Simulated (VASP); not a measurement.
# Li8Nb8HO23 (a cell with a defect) in VASP: further runs, part 2 of 2

VASP 6.6.1. Earlier steps stand in the parts before.

### Step 3. Single point, PBE

Contents of INCAR:

```
SYSTEM = Li8Nb8HO23
ALGO     = Normal         ! electronic algorithm
EDIFF    = 1E-6           ! SCF threshold, eV
ENCUT    = 520            ! plane-wave cutoff, eV
GGA      = PE             ! functional
ISIF     = 2              ! what is computed and relaxed
ISMEAR   = 0              ! smearing method
LASPH    = .True.         ! aspherical terms in the spheres
LCHARG   = .False.        ! write CHGCAR
LREAL    = Auto         
LWAVE    = .False.        ! write WAVECAR
NBANDS   = 160            ! bands
NELECT   = 268.0        
NELM     = 80             ! most SCF steps
PREC     = Accurate       ! precision mode
SIGMA    = 0.01           ! smearing width, eV
```

Contents of KPOINTS:

```
Automatic mesh
0
Gamma
  1 1 1
  0.25 0.25 0.25
```

Contents of POSCAR:

```
Li8Nb8HO23
1.0
    2.5949501400      1.4981951600      4.6722232500
   -5.1899002700      2.9963903200      9.3444465000
    0.0000000000     -5.9927806400      9.3444465000
Li Nb O H
8 8 23 1
Direct
    0.7274213660      0.3478571225      0.3559699135
    0.2136781482      0.1218039845      0.1044605551
    0.7073875465      0.3604076873      0.8649483027
    0.2266125733      0.1130463826      0.6063687500
    0.7181696735      0.8634349309      0.3717082072
    0.2306142716      0.6104072157      0.1082185625
    0.7154856161      0.8586062778      0.8624198672
    0.2046050537      0.6162514541      0.6129771795
    0.9878748677      0.5046847021      0.5009135251
    0.4985554660      0.2551601192      0.2510240513
    1.0017802291      0.5097662905      0.9994122982
    0.4887959612      0.2556070224      0.7550711286
    1.0035479795      1.0063117882      0.5011941099
    0.4937993103      0.7694992730      0.2486975141
    1.0094229090      1.0069114820      0.9944541800
    0.5000331127      0.7547828579      0.7530398087
    0.2905656780      0.3227793568      0.4432500218
    0.6475609066      0.4383320894      0.1373601086
    0.8993323213      0.1366047223      0.3191556561
    0.3911748014      0.0691622928      0.3943327779
    0.7735454877      0.1876462843      0.0753811653
    0.1404482460      0.3831017490      0.1978457526
    0.2850593139      0.3197374857      0.9404170737
    0.6365428362      0.4459802262      0.6314701313
    0.8992811511      0.1423386492      0.8150970847
    0.3915212593      0.0672477025      0.8903658324
    0.7741109113      0.1873609685      0.5751572643
    0.1439743866      0.3897738623      0.6895923646
    0.2910007120      0.8181791204      0.4432645357
    0.6475332038      0.9418893098      0.1248207108
    0.8934717626      0.6338685990      0.3167132035
    0.7661360990      0.6811979797      0.0806315438
    0.1320040969      0.8837300156      0.1995001038
    0.2847493917      0.8179283650      0.9427709290
    0.6474395963      0.9396193920      0.6350257412
    0.8923979224      0.6384764827      0.8184844859
    0.3909230264      0.5674175144      0.8911583287
    0.7873044121      0.6861542316      0.5717924946
    0.1402921425      0.8840815483      0.6981519664
    0.3870101085      0.5706478768      0.3858378081
```

Potentials or basis: VASP PAW PBE potentials, release 64 (Li_sv, Nb_sv, O, H).

Started as:

```console
> cat potpaw_PBE.64/Li_sv/POTCAR potpaw_PBE.64/Nb_sv/POTCAR potpaw_PBE.64/O/POTCAR potpaw_PBE.64/H/POTCAR > POTCAR
> mpirun -np 1 vasp_std > vasp.out
```

Run time: 2.7 min. Hardware: 1 thread of AMD EPYC 9R45 (Zen 5), shared host; peak memory 0.62 GiB.

It converged, with:

```yaml
Free_energy: -307.3518 eV
Largest_force: 0.056 eV/Å
```

Forces on the atoms (eV/Å):
```
Li   0.005 -0.005  0.000
Li   0.002 -0.006 -0.004
Li   0.003 -0.003 -0.001
Li   0.002  0.005 -0.003
Li   0.000  0.000 -0.013
Li  -0.003 -0.002 -0.005
Li   0.000  0.000 -0.004
Li   0.001  0.004 -0.002
Nb   0.012  0.026  0.048
Nb   0.012  0.005  0.008
Nb  -0.017 -0.006  0.034
Nb   0.007  0.000  0.010
Nb   0.003  0.010  0.027
Nb  -0.001  0.017  0.011
Nb   0.001 -0.015  0.012
Nb   0.004 -0.017  0.023
O    0.005  0.006 -0.021
O    0.015 -0.016 -0.016
O   -0.009 -0.010  0.005
O   -0.018  0.013  0.005
O    0.006 -0.018 -0.004
O    0.010  0.009 -0.003
O    0.004  0.011 -0.010
O   -0.002 -0.028 -0.022
O   -0.012 -0.023  0.000
O   -0.020 -0.001 -0.012
O    0.010 -0.001 -0.019
O    0.005  0.016 -0.007
O   -0.012  0.013 -0.007
O    0.028 -0.006 -0.007
O   -0.021 -0.004 -0.008
O    0.005 -0.010  0.005
O    0.013  0.015  0.007
O   -0.018  0.017 -0.006
O    0.014 -0.015 -0.016
O   -0.015  0.003 -0.018
O   -0.017  0.012  0.002
O    0.001 -0.016  0.002
O    0.006  0.014 -0.001
H   -0.008  0.004  0.009
```

Levels at points of the mesh, in eV from the Fermi level:
| k point | band 130 | band 131 | band 132 | band 133 | band 134 | band 135 | band 136 | band 137 | band 138 | band 139 |
| --- | --- | --- | --- | --- | --- | --- | --- | --- | --- | --- |
| (0.25, 0.25, 0.25) | -3.44 | -3.37 | -3.33 | -3.23 | -0.05 | 0.28 | 0.43 | 0.47 | 0.54 | 0.61 |

Caveat: the k points lie up to 1.14 Å⁻¹ apart, too coarse for converged energies, forces and pressures; the cell carries a net charge on a neutralising background, which shifts energy and pressure; the cell is charged against a uniform background, so pressure and absolute levels hang on convention.

### Step 4. Single point, PBE

Contents of INCAR:

```
SYSTEM = Li8Nb8HO23
  PREC = Accurate
  ENCUT = 520
  EDIFF = 1E-6
  ISMEAR = 0
  SIGMA = 0.01
  LREAL = Auto
  LASPH = .True.
  NELM = 60
  ALGO = Normal
  ISIF = 2
  LWAVE = .False.
  LCHARG = .False.
  GGA = PE
  NELECT = 266.0
  NBANDS = 160
```

KPOINTS is that of step 3.

Contents of POSCAR:

```
Li8Nb8HO23
1.0
    2.5949501400      1.4981951600      4.6722232500
   -5.1899002700      2.9963903200      9.3444465000
    0.0000000000     -5.9927806400      9.3444465000
Li Nb O H
8 8 23 1
Direct
    0.7323786385      0.3444645952      0.3557022706
    0.2087721556      0.1223378197      0.1077911191
    0.7129186195      0.3596853231      0.8634274884
    0.2265541272      0.1066222022      0.6065033415
    0.7333828430      0.8609311914      0.3651728831
    0.2258993689      0.6052087361      0.1115635987
    0.7277484410      0.8549585352      0.8540181016
    0.2066376061      0.6127375640      0.6141811492
    0.9864340907      0.5008420010      0.5011937796
    0.4985440512      0.2481105639      0.2505210322
    1.0001142589      0.4969749260      1.0011318243
    0.5012627279      0.2510674242      0.7458819746
    1.0043156238      0.9953091540      0.5003478715
    0.5103078129      0.7734270139      0.2353589402
    1.0171653976      1.0038455424      0.9908656133
    0.5012945021      0.7471643445      0.7507091154
    0.2847830903      0.3262180079      0.4406829596
    0.6452092950      0.4403211038      0.1400841652
    0.8920782228      0.1361759564      0.3222400619
    0.3905208357      0.0683059005      0.3918173137
    0.7812238422      0.1916884844      0.0721851212
    0.1424602564      0.3857211422      0.1951944482
    0.2805828771      0.3208793738      0.9414118893
    0.6347462610      0.4446581048      0.6392194128
    0.8920768228      0.1393743523      0.8187282624
    0.3877915318      0.0694625340      0.8895209207
    0.7799441757      0.1916404055      0.5713273268
    0.1503544756      0.3907823754      0.6868230892
    0.2773802342      0.8141850677      0.4463764258
    0.6352883336      0.9498437550      0.1378711506
    0.8902855037      0.6389461844      0.3194507170
    0.7693321627      0.6892655259      0.0789994937
    0.1409746303      0.8846144998      0.1965628810
    0.2733460838      0.8210020238      0.9444284513
    0.6451914688      0.9416321505      0.6404161361
    0.8858617333      0.6395165037      0.8234677085
    0.3879793102      0.5697418816      0.8906613670
    0.7887916697      0.6897443581      0.5710866404
    0.1467011848      0.8859712160      0.6937510160
    0.3797215279      0.5804426399      0.3869842899
```

Started as:

```console
> cat potpaw_PBE.64/Li_sv/POTCAR potpaw_PBE.64/Nb_sv/POTCAR potpaw_PBE.64/O/POTCAR potpaw_PBE.64/H/POTCAR > POTCAR
> mpirun -np 1 vasp_std > vasp.out
```

Wall time 2.5 min (1 thread of AMD EPYC 9R45 (Zen 5), shared host); peak memory 0.61 GiB.

The run converged. Its results:

| Property | Result |
| --- | --- |
| Free energy | -320.4668 eV |
| Largest force | 0.042 eV/Å |

Forces in eV/Å, atoms in the order of the input:
```
Li   0.002  0.007  0.003
Li   0.006 -0.005 -0.002
Li   0.003  0.003 -0.002
Li   0.001  0.002 -0.005
Li  -0.002  0.001 -0.005
Li  -0.005  0.002 -0.004
Li   0.003 -0.002 -0.002
Li   0.000 -0.011 -0.005
Nb  -0.003  0.007  0.038
Nb   0.009 -0.004  0.030
Nb  -0.006  0.002  0.042
Nb   0.005 -0.012  0.033
Nb   0.011 -0.002  0.031
Nb   0.007 -0.020  0.026
Nb  -0.005 -0.024  0.030
Nb  -0.008  0.003  0.038
O   -0.002  0.006 -0.007
O    0.015  0.005 -0.017
O   -0.010 -0.006 -0.010
O   -0.013  0.003 -0.003
O    0.003 -0.009 -0.008
O   -0.007  0.010 -0.013
O   -0.004  0.010 -0.011
O    0.008 -0.003 -0.019
O   -0.012  0.001 -0.019
O   -0.014  0.008 -0.008
O    0.005 -0.005 -0.010
O   -0.005  0.006 -0.009
O   -0.005  0.012 -0.004
O    0.011  0.010 -0.003
O   -0.011 -0.006 -0.012
O    0.020  0.003 -0.017
O   -0.012  0.016 -0.009
O    0.004  0.009 -0.013
O    0.010 -0.004 -0.012
O   -0.002 -0.007 -0.005
O   -0.004 -0.007 -0.016
O    0.009 -0.012 -0.011
O    0.003  0.009 -0.010
H   -0.004 -0.002  0.003
```

Levels at points of the mesh, in eV from the Fermi level:
```csv
k point,band 131,band 132,band 133,band 134,band 135,band 136
"(0.25, 0.25, 0.25)",-0.38,-0.32,-0.14,3.21,3.30,3.47
```

Caveat: the k points lie up to 1.14 Å⁻¹ apart, too coarse for converged energies, forces and pressures; the cell carries a net charge on a neutralising background, which shifts energy and pressure; the cell is charged against a uniform background, so pressure and absolute levels hang on convention.
